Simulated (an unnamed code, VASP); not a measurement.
**SnO in VASP and in the unnamed code**

File INCAR:

```
PREC = Accurate
ENCUT = 520
EDIFF = 1E-6
ISMEAR = 0
SIGMA = 0.05
LREAL = F
LASPH = T
NELM = 80
ALGO = Normal
ISIF = 2
LWAVE = F
LCHARG = F
GGA = PS
NBANDS = 28
```

File KPOINTS:

```
Automatic mesh
0
Gamma
  8 6 8
```

POSCAR

```
SnO
1.0
    3.3156061815      0.0000000000      0.0000000000
    0.0000000000      5.7049851891      0.0000000000
    0.0000000000      0.0000000000      3.8941648049
Sn O
2 2
Direct
    0.0000000000      0.2337892808      0.5261742991
    0.5000000000      0.7662107192      0.0261742991
    0.0142248565      0.8770892487      0.7238267009
    0.5000000000      0.1146435918      0.2238267009
```

Input for the unnamed code:

```yaml
crystal:
  lattice:
    - [3.3156061815, 0.0, 0.0]
    - [0.0, 5.7049851891, 0.0]
    - [0.0, 0.0, 3.8941648049]
  atoms:
    - { symbol: Sn, position: [0.0, 0.2337892808, 0.5261742991] }
    - { symbol: Sn, position: [0.5, 0.7662107192, 0.0261742991] }
    - { symbol: O, position: [0.0142248565, 0.8770892487, 0.7238267009] }
    - { symbol: O, position: [0.5, 0.1146435918, 0.2238267009] }
basis:
  ecutwfc: 420
kpoints:
  mp_grid: { grid: [8, 6, 8] }
hamiltonian:
  xc: pbesol
scf:
  occupations: { method: gaussian, width: 0.05 }
output:
  forces: true
  stress: true
  eigenvalues: true
```

Alike in both runs: task single point; functional PBEsol; k mesh 8 × 6 × 8; occupations gaussian, width 0.05 eV; no spin polarisation.

|  | VASP | unnamed code |
| --- | --- | --- |
| version | VASP 6.6.1 | unnamed code |
| potentials or method | VASP PAW PBE potentials, release 64 (Sn_d, O) | scalar-relativistic, plane waves, PAW |
| plane-wave cutoff (eV) | 520 | 420 |
| valence electrons in the cell | 40 | 40 |

The unnamed code gave:

```
gap on the k mesh at the Fermi level (eV)                     : 1.28
least direct gap on the mesh (eV)                             : 1.81
pressure (GPa)                                                : 0.0
traceless stress, the component that is largest in VASP (GPa) : 0.67
rms of the force components (eV/Å)                            : 0.219
```

Task: What did VASP give for the same quantities?

Result: gap on the k mesh at the Fermi level (eV): 1.27; least direct gap on the mesh (eV): 1.80; pressure (GPa): 0.2; traceless stress, the component that is largest in VASP (GPa): 0.69; rms of the force components (eV/Å): 0.231.

VASP's potentials were made for PBE, not for PBEsol. Atom by atom the forces differ by 0.037 eV/Å (rms over components). With one functional, cell and mesh, what is left measures potentials, basis and numerics.
